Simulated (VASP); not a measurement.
Write the native input for VASP 6.6.1 that does the following.

- Task: single point
- Functional: r2SCAN
- Dispersion: D3(BJ)
- Potentials or basis: VASP PAW PBE potentials, release 64 (S, H, O)
- Cutoff: 520 eV
- k mesh: 1 × 1 × 1
- Occupations: fermi-dirac, width 0.02 eV
- Spin: no spin polarisation
- Dipole correction: no
- Further INCAR settings: LREAL = Auto; ALGO = Normal; EDIFF = 1e-06; NBANDS = 39

System: H4SO.

```
CELL_PARAMETERS angstrom
6.46330 0.00000 0.00000
0.00000 6.46330 0.00000
0.00000 0.00000 6.46330
ATOMIC_POSITIONS crystal
S 0.16846 0.12647 0.81483
S 0.75361 0.84701 0.64640
S 0.61917 0.99689 0.20641
H 0.04785 0.08986 0.64202
H 0.30074 0.98253 0.75717
H 0.59234 0.71722 0.61042
H 0.81585 0.76927 0.83292
H 0.57633 0.17906 0.28931
H 0.57655 0.05773 0.01603
H 0.43789 0.34964 0.66874
H 0.30112 0.37793 0.49732
H 0.82453 0.30483 0.92374
H 0.74581 0.42033 0.73888
H 0.97036 0.48225 0.38312
H 0.84400 0.28863 0.33288
O 0.43959 0.40913 0.53114
O 0.71131 0.40058 0.88097
O 0.94797 0.34445 0.42591
```

These files were run (other wordings do the same):

POSCAR

```
H4SO
1.0
    6.4633040000      0.0000000000      0.0000000000
    0.0000000000      6.4633040000      0.0000000000
    0.0000000000      0.0000000000      6.4633040000
S H O
3 12 3
Direct
    0.1684587326      0.1264678251      0.8148309286
    0.7536083712      0.8470126115      0.6464031399
    0.6191724852     -0.0031098646      0.2064114577
    0.0478547814      0.0898611608      0.6420245744
    0.3007440158     -0.0174678462      0.7571669227
    0.5923441014      0.7172183143      0.6104153541
    0.8158520781      0.7692659977      0.8329176533
    0.5763306198      0.1790570272      0.2893102351
    0.5765472272      0.0577258938      0.0160289536
    0.4378874953      0.3496354187      0.6687446544
    0.3011153429      0.3779336389      0.4973153050
    0.8245318493      0.3048286140      0.9237380758
    0.7458105019      0.4203268174      0.7388790625
   -0.0296442810      0.4822456131      0.3831167465
   -0.1560038024      0.2886294688      0.3328792828
    0.4395894112      0.4091251162      0.5311370160
    0.7113080245      0.4005845926      0.8809735702
   -0.0520322114      0.3444523111      0.4259121960
```

INCAR.step1

```
SYSTEM = H4SO
  PREC = Accurate
  ENCUT = 520
  ISMEAR = -1
  SIGMA = 0.02
  LREAL = Auto
  LASPH = .TRUE.
  NELM = 60
  NBANDS = 39
  GGA = PE
  ALGO = Normal
  EDIFF = 1E-4
  LWAVE = .TRUE.
  LCHARG = .FALSE.
```

INCAR.step2

```
SYSTEM = H4SO
  PREC = Accurate
  ENCUT = 520
  EDIFF = 1E-6
  ISMEAR = -1
  SIGMA = 0.02
  LREAL = Auto
  LASPH = .TRUE.
  NELM = 60
  ALGO = Normal
  ISIF = 2
  LWAVE = .FALSE.
  LCHARG = .TRUE.
  METAGGA = R2SCAN
  LMIXTAU = .TRUE.
  IVDW = 12
  VDW_S6 = 1.0
  VDW_S8 = 0.78981345
  VDW_A1 = 0.49484001
  VDW_A2 = 5.73083694
  LELF = .TRUE.
  LVHAR = .TRUE.
  NBANDS = 39
  ISTART = 1
```

KPOINTS

```
Automatic mesh
0
G
  1 1 1
  0 0 0
```

Potentials or basis: VASP PAW PBE potentials, release 64 (S, H, O).

Run with:

```sh
$ cat potpaw_PBE.64/S/POTCAR potpaw_PBE.64/H/POTCAR potpaw_PBE.64/O/POTCAR > POTCAR
$ cp INCAR.step1 INCAR
$ mpirun -np 1 vasp_gam > vasp.out
$ cp INCAR.step2 INCAR
$ mpirun -np 1 vasp_gam > vasp.out
```

Results of the run:

```
Pressure                   : 0.6 GPa
Largest force              : 1.916 eV/Å
Dispersion energy per atom : -0.023 eV
```

Caveat: the k points lie up to 0.97 Å⁻¹ apart, too coarse for converged energies, forces and pressures; the PAW data sets were made with another functional, which shifts forces and pressure a little.

Run time: 100 s on 1 thread of Intel Xeon 8481C, on a shared host, peak memory 0.34 GiB.
